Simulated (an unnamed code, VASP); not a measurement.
**LiH in VASP and in the unnamed code**

File POSCAR:

```
LiH
1.0
    0.0000000000      2.0278228400      2.0278228400
    2.0278228400      0.0000000000      2.0278228400
    2.0278228400      2.0278228400      0.0000000000
Li H
1 1
Direct
    0.0000000000      0.0000000000      0.0000000000
    0.5000000000      0.5000000000      0.5000000000
```

Contents of INCAR.step1:

```
SYSTEM = LiH
PREC = Accurate
ENCUT = 520
ISMEAR = -1
SIGMA = 0.02
LREAL = .False.
LASPH = .True.
NELM = 60
GGA = PE
ALGO = Normal
EDIFF = 1E-4
LWAVE = .True.
LCHARG = .False.
```

Contents of INCAR.step2:

```
SYSTEM = LiH
PREC = Accurate
ENCUT = 520
EDIFF = 1E-7
ISMEAR = -1
SIGMA = 0.02
LREAL = .False.
LASPH = .True.
NELM = 60
ALGO = Normal
ISIF = 2
LWAVE = .False.
LCHARG = .False.
METAGGA = R2SCAN
LMIXTAU = .True.
IBRION = 2
NSW = 50
EDIFFG = -0.01
ISTART = 1
```

File KPOINTS:

```
regular mesh
0
Gamma
  12 12 12
  0 0 0
```

Input for the unnamed code:

```yaml
crystal:
  lattice:
    - [0.0, 2.02782284, 2.02782284]
    - [2.02782284, 0.0, 2.02782284]
    - [2.02782284, 2.02782284, 0.0]
  atoms:
    - { symbol: Li, position: [0.0, 0.0, 0.0] }
    - { symbol: H, position: [0.5, 0.5, 0.5] }
  symmetry: { tolerance: 0.0003 }
hamiltonian:
  xc: r2scan
  pseudopotentials: { kind: paw, paw: { folder: soft_1 } }
basis:
  ecutwfc: 500
magnetization:
  spin_polarized: false
scf:
  occupations: { method: fermi_dirac, width: 0.02 }
kpoints:
  mp_grid: { grid: [12, 12, 12], shift: [0, 0, 0] }
  band_path:
    path:
      - [0.0, 0.0, 0.0]
      - [0.5, 0.0, 0.5]
      - [0.625, 0.25, 0.625]
      - [0.375, 0.375, 0.75]
      - [0.0, 0.0, 0.0]
      - [0.5, 0.5, 0.5]
      - [0.5, 0.25, 0.75]
      - [0.5, 0.0, 0.5]
    npoints: 10
output:
  forces: true
  stress: true
  eigenvalues: true
  write_potential: true
  elf: true
  volumetric_format: npy
  dos: { e_range: [-12, 8], de: 0.05 }
relax:
  max_steps: 30
```

Alike in both runs: task relaxation of the atoms; functional r2SCAN; k mesh 12 × 12 × 12; occupations fermi-dirac, width 0.02 eV; no spin polarisation.

|  | VASP | unnamed code |
| --- | --- | --- |
| version | VASP 6.6.1 | unnamed code |
| potentials or method | VASP PAW PBE potentials, release 64 (Li_sv, H) | PAW plane waves |
| plane-wave cutoff (eV) | 520 | 500 |
| valence electrons in the cell | 4 | 4 |

The unnamed code gave:

* gap on the k mesh at the Fermi level, each at its own relaxed structure (eV): 3.65

Task: Which values does VASP return?

Result: gap on the k mesh at the Fermi level, each at its own relaxed structure (eV): 3.60.

VASP's potentials were made for PBE, not for r2SCAN. The unnamed code's warnings: stress scf threshold loose.

Noted on VASP's run: the cutoff is under 1.25 times that of the potentials, so the pressure is a little rough; the relaxation stopped at its first step, so nothing moved.

Run times:

- unnamed code: 2.2 s of wall time on 2 threads of an Arm Neoverse V1, started by `dft run input.yaml --threads 2 --pin off --max-ram 5632MiB --backend cpu --events-out ev --progress --plain --runs-dir out`.

Each run was timed once on a shared host, so it is rough. The unnamed code's time covers its whole relaxation. The unnamed code was a development build.
